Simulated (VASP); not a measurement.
## NiO: single point with PBEsol+U

The system is NiO.

```
Ni O
1.0
     0.00000    2.09131    2.09131
     2.09131    0.00000    2.09131
     4.18262    4.18262    0.00000
Ni O
2 2
Direct
  0.00000 0.00000 0.00000
  0.00000 0.00000 0.50000
  0.50000 0.50000 0.25000
  0.50000 0.50000 0.75000
```

- Program: VASP 6.6.1
- Task: single point
- Functional: PBEsol
- Potentials or basis: VASP PAW PBE potentials, release 64 (Ni, O)
- Cutoff: 520 eV
- k mesh: 9 × 9 × 9
- Occupations: gaussian, width 0.05 eV
- Spin: no spin polarisation
- Hubbard terms: Ni d U = 5.5 eV

The pressure is -21.6 GPa. The band gap on the k mesh is zero (bands 16 and 17 overlap by 0.36 eV).

Levels at points of the mesh, in eV from the Fermi level:
| k point | band 12 | band 13 | band 14 | band 15 | band 16 | band 17 | band 18 | band 19 | band 20 | band 21 |
| --- | --- | --- | --- | --- | --- | --- | --- | --- | --- | --- |
| (0.00, 0.00, 0.00) | -2.48 | -2.48 | -1.96 | -1.59 | -1.59 | 1.35 | 1.35 | 2.07 | 6.07 | 10.32 |

Eigenvalues of the final occupation matrices:
| site | spin | trace | eigenvalues |
| --- | --- | --- | --- |
| site 1 d | 1 | 4.27 | 0.67 0.67 0.97 0.97 0.97 |
| site 1 d | 2 | 4.27 | 0.67 0.67 0.97 0.97 0.97 |
| site 2 d | 1 | 4.27 | 0.67 0.67 0.97 0.97 0.97 |
| site 2 d | 2 | 4.27 | 0.67 0.67 0.97 0.97 0.97 |

Run time: 110 s on 1 thread of Oxide Virtual Turin-like Processor, on a shared host, peak memory 0.18 GiB.

Caveat: the cell stands under tension; the PAW data sets were made with another functional, which shifts forces and pressure a little; the run has no spin polarisation; U without spin polarisation on a metal has little footing. Spin polarisation is off, so any magnetic state and its effect on volume and gap are missing.
